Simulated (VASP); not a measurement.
# Li (P6_3/mmc) in VASP: single point with PBEsol

Aim: the single point of Li with PBEsol.

All numbers are computed with VASP 6.6.1; they aren't measurements. Logs are shortened: lines on timing, memory, paths and dates and some standing lists are left out, and cuts for length are marked.

### Step 1. The cell of the first run

It takes space group P6_3/mmc (No. 194, hexagonal). The conventional cell has a = 3.111 Å, b = 3.111 Å, c = 5.093 Å, α = 90.00°, β = 90.00°, γ = 120.00°. Li (site symmetry -6m2) has 12 Li at 3.11 to 3.12 Å within 4.1 Å.

This isn't the form of Li at room conditions, which is bcc.

### Step 2. Single point, PBEsol

INCAR

```
SYSTEM = Li
PREC = Accurate ; ENCUT = 750
EDIFF = 1E-6 ; ISMEAR = -1
SIGMA = 0.0272 ; LREAL = .FALSE.
LASPH = .TRUE. ; NELM = 120
ALGO = Normal ; ISIF = 2
LWAVE = .FALSE. ; LCHARG = .TRUE.
GGA = PS ; LELF = .TRUE.
LVHAR = .TRUE. ; NBANDS = 10
GGA_COMPAT = .FALSE.
```

KPOINTS

```
regular mesh
0
G
  10 10 6
  0 0 0
```

POSCAR

```
Li
1.0
    3.1110000000      0.0000000000      0.0000000000
   -1.5555000000      2.6942050312      0.0000000000
    0.0000000000      0.0000000000      5.0930000000
Li
2
Direct
    0.3333333333      0.6666666667      0.2500000000
    0.6666666667      0.3333333333      0.7500000000
```

Potentials or basis: VASP PAW PBE potentials, release 64 (Li_sv).

On the command line:

```bash
cat potpaw_PBE.64/Li_sv/POTCAR > POTCAR
mpirun -np 1 vasp_std > vasp.out
```

OUTCAR:

```text
SYSTEM = Li
   PREC = Accurate
   ENCUT = 750
   EDIFF = 1E-6
   ISMEAR = -1
   LREAL = .FALSE.
   LASPH = .TRUE.
   NELM = 120
   ISIF = 2
   GGA = PS

 ion  position               nearest neighbor table
   1  0.333  0.667  0.250-
   2  0.667  0.333  0.750-

  LATTYP: Found a hexagonal cell.
 ALAT       =     3.1110000000
 C/A-ratio  =     1.6370941819

  Lattice vectors:

 A1 = (   3.1110000000,   0.0000000000,   0.0000000000)
 A2 = (  -1.5555000000,   2.6942050312,   0.0000000000)
 A3 = (   0.0000000000,   0.0000000000,   5.0930000000)

Analysis of symmetry for initial positions (statically):
=====================================================================
 Subroutine PRICEL returns:
 Original cell was already a primitive cell.

 Routine SETGRP: Setting up the symmetry group for a
 hexagonal supercell.

 Subroutine GETGRP returns: Found 24 space group operations
 (whereof 12 operations were pure point group operations)
 out of a pool of 24 trial point group operations.

The static configuration has the point symmetry D_3d.
 The point group associated with its full space group is D_6h.

Analysis of symmetry for dynamics (positions and initial velocities):
=====================================================================
 Subroutine PRICEL returns:
 Original cell was already a primitive cell.

 Routine SETGRP: Setting up the symmetry group for a
 hexagonal supercell.

 Subroutine GETGRP returns: Found 24 space group operations
 (whereof 12 operations were pure point group operations)
 out of a pool of 24 trial point group operations.

The dynamic configuration has the point symmetry D_3d.
 The point group associated with its full space group is D_6h.

 Subroutine INISYM returns: Found 24 space group operations
 (whereof 12 operations are pure point group operations),
 and found     1 'primitive' translations

----------------------------------------------------------------------------------------

                                     Primitive cell

  volume of cell :      42.6879

  direct lattice vectors                    reciprocal lattice vectors
     3.111000000  0.000000000  0.000000000     0.321440051  0.185583500  0.000000000
    -1.555500000  2.694205031  0.000000000     0.000000000  0.371167000  0.000000000
     0.000000000  0.000000000  5.093000000     0.000000000  0.000000000  0.196347929

  length of vectors
     3.111000000  3.111000000  5.093000000     0.371167000  0.371167000  0.196347929
[... 87 lines left out ...]
   ISIF   =      2    stress and relaxation
   ISYM   =      2    0-nonsym 1-usesym 2-fastsym
   POTIM  = 0.5000    time-step for ionic-motion
   TEBEG  =    0.0;   TEEND  =   0.0 temperature during run
   PSTRESS=    0.0 pullay stress
   NELECT =       6.0000    total number of electrons
   NUPDOWN=      -1.0000    fix difference up-down
   EMIN   =  10.00;   EMAX   =-10.00  energy-range for DOS
   EFERMI =   0.00;   METHOD = LEGACY
   ISMEAR =    -1;   SIGMA  =   0.03  broadening in eV -4-tet -1-fermi 0-gaus
   EFERMI_NEDOS =   21; number of points for ismear=-14 and -15
   IALGO  =     38    algorithm
   IMIX   =      4    mixing-type and parameters
     AMIX     =   0.40;   BMIX     =  1.00
     AMIX_MAG =   1.60;   BMIX_MAG =  1.00
  volume/ion in A,a.u.               =      21.34       144.04
  Fermi-wavevector in a.u.,A,eV,Ry     =   0.851185  1.608506  9.857630  0.724515
  Thomas-Fermi vector in A             =   1.967278
   LORBIT       =      0    0 simple, 1 ext, 2 COOP (PROOUT), +10 PAW based schemes
   GGA     = PS    functional components
   LHFCALC =     F    Hartree Fock is set to
   AEXX    =    0.0000 exact exchange contribution
   IVDW    =     0    specifies the selected vdW correction
   LEPSILON=     F    determine dielectric tensor
   LRPA    =     F    only Hartree local field effects (RPA)
 non-spin polarized calculation
  energy-cutoff  :      750.00
  volume of cell :       42.69
 maximum number of plane-waves:      2016
 NGX is ok and might be reduce to    28

 number of electron       6.0000007 magnetization

 Free energy of the ion-electron system (eV)
  ---------------------------------------------------
  ext. energy  EPLUGINS =         0.00000000
  ---------------------------------------------------
  free energy    TOTEN  =        -3.93342574 eV

  energy without entropy =       -3.93027119  energy(sigma->0) =       -3.93184847

 E-fermi :   0.4346     XC(G=0):  -6.8931

 val. band max:        0.4276086958   @ k =   0.3000   0.2000   0.3333
 cond. band min:       0.4781987060   @ k =   0.0000   0.0000   0.0000
 fundamental gap:      0.0505900102
 Fermi energy:         0.4345982151

 k-point     1 :       0.0000    0.0000    0.0000
  band No.  band energies     occupation
      1     -45.5058      2.00000
      2     -45.4904      2.00000
      3      -3.0118      2.00000
      4       0.4782      0.33514
      5       3.2229      0.00000
      6      12.5481      0.00000
      7      12.5481      0.00000
      8      13.8975      0.00000
      9      13.8975      0.00000
     10      14.4266      0.00000
[... 287 lines left out ...]
 k-point    24 :       0.4000    0.1000    0.1667
  band No.  band energies     occupation
      1     -45.4899      2.00000
      2     -45.4856      2.00000
      3       0.2965      1.98762
      4       1.9234      0.00000
      5       4.2097      0.00000
      6       5.6849      0.00000
      7       6.9232      0.00000
      8       8.1645      0.00000
      9      10.0660      0.00000
     10      11.3789      0.00000

 [... further k-points ...]

------------------------ aborting loop because EDIFF is reached ----------------------------------------

  FORCE on cell =-STRESS in cart. coord.  units (eV):
  Direction    XX          YY          ZZ          XY          YZ          ZX
  --------------------------------------------------------------------------------------
  -------------------------------------------------------------------------------------
  Total       -0.1809579     -0.1809579     -0.2643442     -0.0000000     -0.0000000      0.0000000
  in kB       -6.7917832     -6.7917832     -9.9214704     -0.0000000     -0.0000000      0.0000000
  external PRESSURE =      -7.8350123 kB  Pullay stress =       0.0000000 kB

 VOLUME and BASIS-vectors are now :
 -----------------------------------------------------------------------------
  energy-cutoff  :      750.00
  volume of cell :       42.69
      direct lattice vectors                 reciprocal lattice vectors
     3.111000000  0.000000000  0.000000000     0.321440051  0.185583500  0.000000000
    -1.555500000  2.694205031  0.000000000     0.000000000  0.371167000  0.000000000
     0.000000000  0.000000000  5.093000000     0.000000000  0.000000000  0.196347929

 POSITION                                       TOTAL-FORCE (eV/Angst)
 -----------------------------------------------------------------------------------
     -0.00000      1.79614      1.27325         0.000000     -0.000000      0.000000
      1.55550      0.89807      3.81975        -0.000000      0.000000      0.000000
 -----------------------------------------------------------------------------------
    total drift:                               -0.000000      0.000000     -0.000000

  FREE ENERGIE OF THE ION-ELECTRON SYSTEM (eV)
  ---------------------------------------------------
  free  energy   TOTEN  =        -3.9334257410 eV

  energy  without entropy=       -3.9302711938  energy(sigma->0) =       -3.93184847
```

OSZICAR:

```text
N       E                     dE             d eps       ncg     rms          rms(c)
DAV:   1     0.206727788853E+02    0.20673E+02   -0.34950E+03  1120   0.690E+02
DAV:   2    -0.623969630031E+00   -0.21297E+02   -0.20791E+02  1360   0.135E+02
DAV:   3    -0.382605569894E+01   -0.32021E+01   -0.31860E+01  1902   0.358E+01
DAV:   4    -0.393729176243E+01   -0.11124E+00   -0.11062E+00  1446   0.679E+00
DAV:   5    -0.393868072241E+01   -0.13890E-02   -0.13887E-02  1562   0.796E-01    0.574E-01
DAV:   6    -0.393535213593E+01    0.33286E-02   -0.13238E-03  1844   0.197E-01    0.321E-01
DAV:   7    -0.393340215911E+01    0.19500E-02   -0.25502E-03  1868   0.276E-01    0.325E-02
DAV:   8    -0.393343042079E+01   -0.28262E-04   -0.29796E-04  1392   0.113E-01    0.486E-03
DAV:   9    -0.393342759494E+01    0.28258E-05   -0.44992E-06  1682   0.164E-02    0.708E-04
DAV:  10    -0.393342602894E+01    0.15660E-05   -0.12785E-07   834   0.272E-03    0.124E-04
DAV:  11    -0.393342574104E+01    0.28791E-06   -0.23624E-08   650   0.135E-03
   1 F= -.39334257E+01 E0= -.39318485E+01  d E =-.315455E-02
```

stdout:

```text
POSCAR found type information on POSCAR Li
 POSCAR found :  1 types and       2 ions
 scaLAPACK will be used
 -----------------------------------------------------------------------------
|                                                                             |
|                                                                             |
|     You enforced a specific xc type in the INCAR file but a different       |
|     I HOPE YOU KNOW WHAT YOU ARE DOING!                                     |
|                                                                             |
 -----------------------------------------------------------------------------

 LDA part: xc-table for (Slater+PW92), standard interpolation
 POSCAR, INCAR and KPOINTS ok, starting setup
 FFT: planning ... GRIDC
 FFT: planning ... GRID_SOFT
 FFT: planning ... GRID
 WAVECAR not read
 entering main loop
```

It took 35 s on 1 thread of Intel Xeon 8481C, shared host; peak memory 0.18 GiB.

What came out:

| Item | Value |
| --- | --- |
| Free energy | -3.9334 eV |
| Pressure | -0.8 GPa |
| Band gap on the k mesh | zero (bands 3 and 4 overlap by 4.02 eV) |

Stress tensor (GPa, compression positive):
```
-0.68  0.00  0.00
 0.00 -0.68  0.00
 0.00  0.00 -0.99
```

Caveat: the PAW data sets were made with another functional, which shifts forces and pressure a little.

The gap in the log of VASP goes by the Fermi energy; the results here count the filled bands.